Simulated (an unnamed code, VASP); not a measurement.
**Two plane-wave programs on ZrB**

```xyz
2
Lattice="0.0000 2.4788 2.4788 2.4788 0.0000 2.4788 2.4788 2.4788 0.0000" Properties=species:S:1:pos:R:3 pbc="T T T"
Zr    0.0000    0.0000    0.0000
B     2.4788    2.4788    2.4788
```

Alike in both runs: task single point; functional PBEsol; k mesh 14 × 14 × 14; occupations gaussian, width 0.1 eV; no spin polarisation.

|  | VASP | unnamed code |
| --- | --- | --- |
| version | VASP 6.6.1 | unnamed code |
| potentials or method | VASP PAW PBE potentials, release 64 (Zr_sv, B), cutoff 520 eV | scalar-relativistic, plane waves, PAW |
| valence electrons in the cell | 15 | 15 |

The unnamed code gave:

| Item | Value |
| --- | --- |
| gap on the k mesh at the Fermi level (eV) | none |
| pressure (GPa) | -8.8 |

Q: Which values does VASP return?

A: gap on the k mesh at the Fermi level (eV): none; pressure (GPa): -8.6.

VASP's potentials were made for PBE, not for PBEsol. A gap of «none» marks a metal or a gap that the smearing closes.

How long it took:

- unnamed code: 2.6 s of wall time on 1 thread of an Arm Neoverse V2, started by `dft run input.yaml --threads 1 --pin off --max-ram 2560MiB --backend cpu --events-out ev --progress --plain --runs-dir out`.

Each time is that of a single run on a host shared with other jobs, which can slow it. A run may also have computed things that aren't shown. The unnamed code was a development build.
